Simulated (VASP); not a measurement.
## BP (rocksalt type): electric field gradients with PBE

BP (rocksalt type):

```xyz
2
Lattice="0.0000 2.2022 2.2022 2.2022 0.0000 2.2022 2.2022 2.2022 0.0000" Properties=species:S:1:pos:R:3 pbc="T T T"
B     0.0000    0.0000    0.0000
P     2.2022    2.2022    2.2022
```

```json
{"Program": "VASP 6.6.1", "Task": "electric field gradients", "Functional": "PBE", "Potentials or basis": "VASP PAW PBE potentials, release 64 (B, P)", "Cutoff": "420 eV", "k mesh": "16 × 16 × 16", "Occupations": "fermi-dirac, width 0.05 eV", "Spin": "no spin polarisation", "Dipole correction": "no", "Further INCAR settings": "ALGO = Normal; EDIFF = 1e-08; NBANDS = 11"}
```

| Property | Result |
| --- | --- |
| Pressure | -8.5 GPa |
| Band gap on the k mesh | zero (bands 4 and 5 overlap by 4.36 eV) |
| Largest electric field gradient by atom | under 0.05 V/Å² on every atom |

Levels at points of the mesh, in eV from the Fermi level:
| k point | band 2 | band 3 | band 4 | band 5 | band 6 | band 7 |
| --- | --- | --- | --- | --- | --- | --- |
| (0.00, 0.00, 0.00) | 0.03 | 0.03 | 0.03 | 5.58 | 8.01 | 8.01 |
| (0.50, 0.00, 0.00) | -10.12 | 0.81 | 0.81 | 1.12 | 1.12 | 4.79 |
| (0.50, 0.50, 0.00) | -8.46 | -3.97 | -3.97 | -2.92 | 2.94 | 11.39 |

It took 22 s on 1 thread of AMD EPYC 7R43 64-Core Processor (Zen 3) (shared host), peak memory 0.11 GiB.

Caveat: the cell stands under tension.
